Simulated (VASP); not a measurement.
A run of VASP 6.6.1 is set up as follows.

File POSCAR:

```
SiNi2
1.0
    4.9155826959      0.0000000000      0.0000000000
    0.0000000000      3.7103793257      0.0000000000
    0.0000000000      0.0000000000      7.0031803049
Si Ni
4 8
Direct
    0.2910016106      0.2500000000      0.3868359164
    0.2089983894      0.7500000000      0.8868359164
    0.7910016106      0.2500000000      0.1131640836
    0.7089983894      0.7500000000      0.6131640836
    0.9588398773      0.2500000000      0.7929704283
    0.5411601227      0.7500000000      0.2929704283
    0.4588398773      0.2500000000      0.7070295717
    0.0411601227      0.7500000000      0.2070295717
    0.3281666256      0.2500000000      0.0605436077
    0.1718333744      0.7500000000      0.5605436077
    0.8281666256      0.2500000000      0.4394563923
    0.6718333744      0.7500000000      0.9394563923
```

INCAR.step1

```
ALGO     = Normal         # electronic algorithm
EDIFF    = 1E-4           # SCF threshold, eV
ENCUT    = 520            # plane-wave cutoff, eV
GGA      = PE             # functional
ISMEAR   = 0              # smearing method
LASPH    = T              # aspherical terms in the spheres
LCHARG   = F              # write CHGCAR
LREAL    = F              # projectors in reciprocal space
LWAVE    = T              # write WAVECAR
NBANDS   = 60             # bands
NELM     = 80             # most SCF steps
PREC     = Accurate       # precision mode
SIGMA    = 0.1            # smearing width, eV
```

Contents of INCAR.step2:

```
ALGO     = Normal         # electronic algorithm
EDIFF    = 1E-7           # SCF threshold, eV
ENCUT    = 520            # plane-wave cutoff, eV
ISIF     = 2              # what is computed and relaxed
ISMEAR   = 0              # smearing method
ISTART   = 1            
LASPH    = T              # aspherical terms in the spheres
LCHARG   = F              # write CHGCAR
LMIXTAU  = T            
LREAL    = F              # projectors in reciprocal space
LWAVE    = F              # write WAVECAR
METAGGA  = R2SCAN         # meta-GGA
NBANDS   = 60             # bands
NELM     = 80             # most SCF steps
PREC     = Accurate       # precision mode
SIGMA    = 0.1            # smearing width, eV
```

The input KPOINTS:

```
k-points
0
Gamma
  4 6 4
```

Potentials or basis: VASP PAW PBE potentials, release 64 (Si, Ni).

The run is started by

```sh
$ cat potpaw_PBE.64/Si/POTCAR potpaw_PBE.64/Ni/POTCAR > POTCAR
$ cp INCAR.step1 INCAR
$ mpirun -np 1 vasp_std > vasp.out
$ cp INCAR.step2 INCAR
$ mpirun -np 1 vasp_std > vasp.out
```

Question: Predict the largest force.

Answer: 0.015 eV/Å.

Question: What does it give for the pressure?

Answer: 0.3 GPa.

Forces in eV/Å, atoms in the order of the input:
```
Si  -0.015  0.000  0.001
Si   0.015  0.000  0.001
Si  -0.015  0.000 -0.001
Si   0.015  0.000 -0.001
Ni  -0.008  0.000 -0.007
Ni   0.008  0.000 -0.007
Ni  -0.008  0.000  0.007
Ni   0.008  0.000  0.007
Ni  -0.003  0.000 -0.004
Ni   0.003  0.000 -0.004
Ni  -0.003  0.000  0.004
Ni   0.003  0.000  0.004
```

Caveat: the PAW data sets were made with another functional, which shifts forces and pressure a little. Spin polarisation is off, so any magnetic state and its effect on volume and gap are missing.

Cost: the r2SCAN single point behind this (12 atoms in its input) took 34 min of wall time on one MPI rank of Intel Xeon 8481C. The host was shared, so the time is rough.
